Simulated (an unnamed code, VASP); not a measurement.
# Two plane-wave programs on ZnO

INCAR

```
SYSTEM = ZnO
PREC     = Accurate       ! precision mode
ENCUT    = 520            ! plane-wave cutoff, eV
EDIFF    = 1E-7           ! SCF threshold, eV
ISMEAR   = 0              ! smearing method
SIGMA    = 0.01           ! smearing width, eV
LREAL    = .False.        ! projectors in reciprocal space
LASPH    = .True.         ! aspherical terms in the spheres
NELM     = 120            ! most SCF steps
ALGO     = Normal         ! electronic algorithm
ISIF     = 2              ! what is computed and relaxed
LWAVE    = .False.        ! write WAVECAR
LCHARG   = .False.        ! write CHGCAR
GGA      = PE             ! functional
IBRION   = 2              ! ionic algorithm
NSW      = 80             ! ionic steps
EDIFFG   = -5E-4          ! ionic threshold
GGA_COMPAT= .False.      
NELMIN   = 4
```

KPOINTS

```
Automatic mesh
0
Gamma
  8 8 5
  0 0 0
```

File POSCAR:

```
ZnO
1.0
    3.2564196139      0.0000000000      0.0000000000
   -1.6282098069      2.8201421110      0.0000000000
    0.0000000000      0.0000000000      5.1675365912
Zn O
2 2
Direct
    0.3333333333      0.6666666667      0.0004774139
    0.6666666667      0.3333333333      0.5004774139
    0.3333333333      0.6666666667      0.3816225861
    0.6666666667      0.3333333333      0.8816225861
```

Input for the unnamed code:

```yaml
crystal:
  lattice:
    - [3.2564196139, 0.0, 0.0]
    - [-1.6282098069, 2.820142111, 0.0]
    - [0.0, 0.0, 5.1675365912]
  atoms:
    - { symbol: Zn, position: [0.3333333333, 0.6666666667, 0.0004774139] }
    - { symbol: Zn, position: [0.6666666667, 0.3333333333, 0.5004774139] }
    - { symbol: O, position: [0.3333333333, 0.6666666667, 0.3816225861] }
    - { symbol: O, position: [0.6666666667, 0.3333333333, 0.8816225861] }
scf:
  occupations: { method: fixed }
output:
  forces: true
  stress: true
  eigenvalues: true
  write_density: true
  write_potential: true
  elf: true
  volumetric_format: npy
kpoints:
  mp_grid: { grid: [8, 8, 5] }
relax:
  f_tol: 0.0005
  max_steps: 60
```

Alike in both runs: task relaxation of the atoms; functional PBE; k mesh 8 × 8 × 5; no spin polarisation.

```csv
,VASP,unnamed code
version,VASP 6.6.1,unnamed code
potentials or method,"VASP PAW PBE potentials, release 64 (Zn, O)","scalar-relativistic, plane waves, PAW"
plane-wave cutoff (eV),520,420
occupations,"gaussian, width 0.01 eV",fixed
valence electrons in the cell,36,36
```

The unnamed code gave:

* gap on the k mesh at the Fermi level, each at its own relaxed structure (eV): 0.82

Problem. Which values does VASP return?

Solution. gap on the k mesh at the Fermi level, each at its own relaxed structure (eV): 0.80.

How long it took:

- unnamed code: 3.1 s of wall time on 4 threads of an Intel Xeon 6975P-C (Granite Rapids), started by `dft run input.yaml --threads 4 --pin off --max-ram 12288MiB --backend cpu --events-out ev --progress --plain --runs-dir out`.

Each time is that of a single run on a host shared with other jobs, which can slow it. The unnamed code's time covers its whole relaxation, of 5 steps. The unnamed code was a development build. These times show the scale of the cost.
